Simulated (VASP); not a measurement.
# Co in VASP: a series of runs, part 2 of 2

VASP 6.6.1. The steps go on from the part before.

## 3. Single point, revPBE (volume scaled by 0.96)

File INCAR:

```
ALGO = Normal
EDIFF = 1E-6
ENCUT = 520
GGA = RE
ISIF = 2
ISMEAR = -1
LASPH = T
LCHARG = T
LELF = T
LREAL = F
LVHAR = T
LWAVE = F
NBANDS = 16
NELM = 100
PREC = Accurate
SIGMA = 0.1
```

File KPOINTS:

```
k-points
0
Gamma
  21 21 14
```

File POSCAR:

```
Co
1.0
   -2.7764528559      2.4163056616      1.1724218739
    2.4163056616     -2.7764528559      1.1724218739
    2.0284937863      2.0284937863     -1.8320321200
Co
2
Direct
    0.9886644562      0.0113355438      1.0000000000
    0.7613355438      0.2386644562      0.5000000000
```

Potentials or basis: VASP PAW PBE potentials, release 64 (Co).

The run is started by

```bash
$ cat potpaw_PBE.64/Co/POTCAR > POTCAR
$ mpirun -np 1 vasp_std > vasp.out
```

OUTCAR:

```text
EDIFF = 1E-6
   ENCUT = 520
   GGA = RE
   ISIF = 2
   ISMEAR = -1
   LASPH = T
   LREAL = F
   NELM = 100
   PREC = Accurate

 ion  position               nearest neighbor table
   1  0.989  0.011  0.000-   2 2.34   2 2.34   2 2.38   2 2.38   2 2.38   2 2.38
   2  0.761  0.239  0.500-   1 2.34   1 2.34   1 2.38   1 2.38   1 2.38   1 2.38

  Warning from LATTYP: Got some problem with cell dimensions!
  Tried to take original basis but could not verify dimensions!
  LATTYP: Found a base centered monoclinic cell.
 ALAT       =     2.3995216616
 B/A-ratio  =     3.0604722762
 C/A-ratio  =     1.0062358509
 COS(beta)  =    -0.0001316021

  Lattice vectors:

 A1 = (   2.7764528559,  -2.4163056616,  -1.1724218739)
 A2 = (  -2.4163056616,   2.7764528559,  -1.1724218739)
 A3 = (   1.6683465920,   1.6683465920,   0.5128116278)

Analysis of symmetry for initial positions (statically):
=====================================================================
 Subroutine PRICEL returns:
 Original cell was already a primitive cell.

 Routine SETGRP: Setting up the symmetry group for a
 base centered monoclinic supercell.

 Subroutine GETGRP returns: Found  4 space group operations
 (whereof  2 operations were pure point group operations)
 out of a pool of  4 trial point group operations.

The static configuration has the point symmetry C_2 .
 The point group associated with its full space group is C_2h.

Analysis of symmetry for dynamics (positions and initial velocities):
=====================================================================
 Subroutine PRICEL returns:
 Original cell was already a primitive cell.

 Routine SETGRP: Setting up the symmetry group for a
 base centered monoclinic supercell.

 Subroutine GETGRP returns: Found  4 space group operations
 (whereof  2 operations were pure point group operations)
[... 118 lines left out ...]
   ISMEAR =    -1;   SIGMA  =   0.10  broadening in eV -4-tet -1-fermi 0-gaus
   EFERMI_NEDOS =   21; number of points for ismear=-14 and -15
   IALGO  =     38    algorithm
   IMIX   =      4    mixing-type and parameters
     AMIX     =   0.40;   BMIX     =  1.00
     AMIX_MAG =   1.60;   BMIX_MAG =  1.00
  volume/ion in A,a.u.               =      10.64        71.78
  Fermi-wavevector in a.u.,A,eV,Ry     =   1.548418  2.926086 32.621310  2.397599
  Thomas-Fermi vector in A             =   2.653371
   LORBIT       =      0    0 simple, 1 ext, 2 COOP (PROOUT), +10 PAW based schemes
   GGA     = RE    functional components
   LHFCALC =     F    Hartree Fock is set to
   AEXX    =    0.0000 exact exchange contribution
   IVDW    =     0    specifies the selected vdW correction
   LEPSILON=     F    determine dielectric tensor
   LRPA    =     F    only Hartree local field effects (RPA)
 non-spin polarized calculation
  energy-cutoff  :      520.00
  volume of cell :       21.27
 maximum number of plane-waves:       600
 NGX is ok and might be reduce to    30
   NGX = 15   NGY = 15   NGZ = 13

 number of electron      18.0000000 magnetization

 Free energy of the ion-electron system (eV)
  ---------------------------------------------------
  ext. energy  EPLUGINS =         0.00000000
  ---------------------------------------------------
  free energy    TOTEN  =       -12.41310167 eV

  energy without entropy =      -12.26224342  energy(sigma->0) =      -12.33767254

 E-fermi :  10.5401     XC(G=0): -13.4083

 val. band max:       10.5399950489   @ k =  -0.2857   0.4762   0.2143
 cond. band min:      10.5401487455   @ k =  -0.4286  -0.4762   0.0714
 fundamental gap:      0.0001536965
 Fermi energy:        10.5400565397

 k-point     1 :       0.0000    0.0000    0.0000
  band No.  band energies     occupation
      1       1.6490      2.00000
      2       5.7876      2.00000
      3       6.9312      2.00000
      4       7.8698      2.00000
      5       8.4496      2.00000
      6       9.3377      1.99999
[... 433 lines left out ...]
      3       6.9029      2.00000
      4       7.3935      2.00000
      5       8.7871      2.00000
      6       8.9945      2.00000
[... 8 lines left out ...]
     15      24.5495      0.00000
     16      26.6446      0.00000

 [... further k-points ...]

------------------------ aborting loop because EDIFF is reached ----------------------------------------

  FORCE on cell =-STRESS in cart. coord.  units (eV):
  Direction    XX          YY          ZZ          XY          YZ          ZX
  --------------------------------------------------------------------------------------
  -------------------------------------------------------------------------------------
  Total        1.2268034      1.2268034      1.0398125     -0.0004997      0.0293358      0.0293359
  in kB       92.3960268     92.3960268     78.3129118     -0.0376376      2.2094129      2.2094170
  external PRESSURE =      87.7016552 kB  Pullay stress =       0.0000000 kB

 VOLUME and BASIS-vectors are now :
 -----------------------------------------------------------------------------
  energy-cutoff  :      520.00
  volume of cell :       21.27
      direct lattice vectors                 reciprocal lattice vectors
    -2.776452856  2.416305662  1.172421874     0.127310599  0.319886471  0.495153151
     2.416305662 -2.776452856  1.172421874     0.319886471  0.127310599  0.495153151
     2.028493786  2.028493786 -1.832032120     0.286186918  0.286186918  0.087911543

 POSITION                                       TOTAL-FORCE (eV/Angst)
 -----------------------------------------------------------------------------------
     -2.71759      2.35744      1.17242        -0.075246      0.075246      0.000000
     -0.52288      2.19123      0.25641         0.075246     -0.075246     -0.000000
 -----------------------------------------------------------------------------------
    total drift:                               -0.000000      0.000000     -0.000000

  FREE ENERGIE OF THE ION-ELECTRON SYSTEM (eV)
  ---------------------------------------------------
  free  energy   TOTEN  =       -12.4131016661 eV

  energy  without entropy=      -12.2622434234  energy(sigma->0) =      -12.33767254
```

OSZICAR:

```text
N       E                     dE             d eps       ncg     rms          rms(c)
DAV:   1     0.808335931779E+02    0.80834E+02   -0.80564E+03 53704   0.150E+03
DAV:   2    -0.121547423855E+02   -0.92988E+02   -0.85257E+02 52496   0.242E+02
DAV:   3    -0.145829157195E+02   -0.24282E+01   -0.23749E+01 63168   0.546E+01
DAV:   4    -0.146267099374E+02   -0.43794E-01   -0.43779E-01 72616   0.558E+00
DAV:   5    -0.146270274674E+02   -0.31753E-03   -0.31751E-03 64576   0.467E-01    0.141E+01
DAV:   6    -0.128176690736E+02    0.18094E+01   -0.10334E+01 56560   0.669E+01    0.492E+00
DAV:   7    -0.124495884966E+02    0.36808E+00   -0.14991E+00 61056   0.237E+01    0.199E+00
DAV:   8    -0.124176310861E+02    0.31957E-01   -0.20814E-02 81624   0.225E+00    0.620E-01
DAV:   9    -0.124134567589E+02    0.41743E-02   -0.98395E-04 74632   0.341E-01    0.146E-01
DAV:  10    -0.124131016393E+02    0.35512E-03   -0.17670E-04 70888   0.129E-01    0.363E-02
DAV:  11    -0.124131066449E+02   -0.50055E-05   -0.11087E-05 61280   0.342E-02    0.237E-02
DAV:  12    -0.124131015180E+02    0.51269E-05   -0.62295E-07 40128   0.124E-02    0.150E-03
DAV:  13    -0.124131016661E+02   -0.14818E-06   -0.11264E-07 28552   0.334E-03
   1 F= -.12413102E+02 E0= -.12337673E+02  d E =-.150858E+00
```

stdout:

```text
POSCAR found type information on POSCAR Co
 POSCAR found :  1 types and       2 ions
 scaLAPACK will be used
 -----------------------------------------------------------------------------
|                                                                             |
|                                                                             |
|     You enforced a specific xc type in the INCAR file but a different       |
|     I HOPE YOU KNOW WHAT YOU ARE DOING!                                     |
|                                                                             |
 -----------------------------------------------------------------------------

 LDA part: xc-table for (Slater+PW92), standard interpolation
 POSCAR, INCAR and KPOINTS ok, starting setup
 FFT: planning ... GRIDC
 FFT: planning ... GRID_SOFT
 FFT: planning ... GRID
 WAVECAR not read
 entering main loop
```

Run time: 9.4 min. Hardware: 1 thread of AMD EPYC 9R14 (Zen 4), shared host; peak memory 0.55 GiB.

What came out:

```yaml
Free_energy: -12.4131 eV
Pressure: 8.8 GPa
Largest_force: 0.106 eV/Å
Band_gap_on_the_k_mesh: zero (band 9 reaches 11.28 eV, above the bottom of band 10 at 9.98 eV)
```

Forces on the atoms (eV/Å):
```
Co  -0.075  0.075  0.000
Co   0.075 -0.075  0.000
```

Caveat: the PAW data sets were made with another functional, which shifts forces and pressure a little; the run has no spin polarisation. Spin polarisation is off, so any magnetic state and its effect on volume and gap are missing.

## 4. Single point, revPBE (volume scaled by 1.12)

File INCAR:

```
SYSTEM = Co
PREC = Accurate
ENCUT = 520
EDIFF = 1E-6
ISMEAR = -1
SIGMA = 0.1
LREAL = .FALSE.
LASPH = .TRUE.
NELM = 100
ALGO = Normal
ISIF = 2
LWAVE = .FALSE.
LCHARG = .FALSE.
GGA = RE
NBANDS = 16
```

File KPOINTS:

```
Automatic mesh
0
G
  21 21 14
  0 0 0
```

File POSCAR:

```
Co
1.0
   -2.9228457740      2.5437092427      1.2342396927
    2.5437092427     -2.9228457740      1.2342396927
    2.1354493660      2.1354493660     -1.9286289441
Co
2
Direct
    0.9886644562      0.0113355438      1.0000000000
    0.7613355438      0.2386644562      0.5000000000
```

The run is started by

```bash
$ cat potpaw_PBE.64/Co/POTCAR > POTCAR
$ mpirun -np 1 vasp_std > vasp.out
```

Wall time 11 min (1 thread of Intel Xeon Platinum 8488C (Sapphire Rapids), shared host); peak memory 0.63 GiB.

Results (log left out):

| Property | Result |
| --- | --- |
| Free energy | -12.2584 eV |
| Pressure | -18.5 GPa |
| Largest force | 0.205 eV/Å |
| Band gap on the k mesh | zero (band 9 reaches 8.94 eV, above the bottom of band 10 at 7.92 eV) |

Forces in eV/Å, atoms in the order of the input:
```
Co   0.145 -0.145  0.000
Co  -0.145  0.145  0.000
```

Stress tensor (GPa, compression positive):
```
-19.23   0.16  -0.33
  0.16 -19.23  -0.33
 -0.33  -0.33 -17.07
```

Levels at points of the mesh, in eV from the Fermi level:
```csv
k point,band 5,band 6,band 7,band 8,band 9,band 10,band 11,band 12,band 13,band 14
"(0.00, 0.00, 0.00)",-1.67,-0.96,-0.82,-0.34,-0.13,0.15,0.55,1.83,7.72,15.03
"(0.00, 0.00, 0.50)",-1.53,-1.53,-1.35,-1.35,0.20,0.20,1.78,1.78,10.03,10.03
```

Caveat: the PAW data sets were made with another functional, which shifts forces and pressure a little; the run has no spin polarisation.

## 5. Overview

| cell | gap on the mesh (eV) | pressure (GPa) | largest force (eV/Å) |
| --- | --- | --- | --- |
| a = 3.808, b = 3.808, c = 3.356 Å, angles 102.6, 102.6, 143.8°, 2 atoms | none | 20.6 | 0.23 |
| a = 3.863, b = 3.863, c = 3.404 Å, angles 102.6, 102.6, 143.8°, 2 atoms | none | 8.8 | 0.11 |
| a = 4.067, b = 4.067, c = 3.583 Å, angles 102.6, 102.6, 143.8°, 2 atoms | none | -18.5 | 0.21 |

Alike in all rows: task single point; level revPBE; potentials or basis VASP PAW PBE potentials, release 64 (Co); no spin polarisation; k mesh 21 × 21 × 14; cutoff (eV) 520; smearing fermi-dirac 0.1 eV.

Caveats: the PAW data sets were made with another functional, which shifts forces and pressure a little; the run has no spin polarisation.

Total energies depend on the potentials used, so only differences within one code and one set of settings carry meaning.
